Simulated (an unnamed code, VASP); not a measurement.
## Sn in VASP and in the unnamed code

```
Sn
1.0
    -1.73797    1.78731    2.35383
     1.73797   -1.78731    2.35383
     1.73797    1.78731   -2.35383
Sn
1
Cartesian
  0.0000 0.0000 0.0000
```

Change from the starting cell: volume scaled by 1.02.

Alike in both runs: task single point; functional PBEsol; k mesh 16 × 16 × 16; occupations fermi-dirac, width 0.03 eV; no spin polarisation.

```csv
,VASP,unnamed code
version,VASP 6.6.1,unnamed code
potentials or method,"VASP PAW PBE potentials, release 64 (Sn_d), cutoff 520 eV","all-electron LAPW, scalar-relativistic"
```

```tsv
	VASP	unnamed code	unnamed code less VASP
pressure (GPa)	-4.3	-4.3	+0.04
traceless stress, the component that is largest in VASP (GPa)	0.33	0.33	0.000
```

VASP's potentials were made for PBE, not for PBEsol. The unnamed code ran all-electron here, and VASP with PAW potentials.
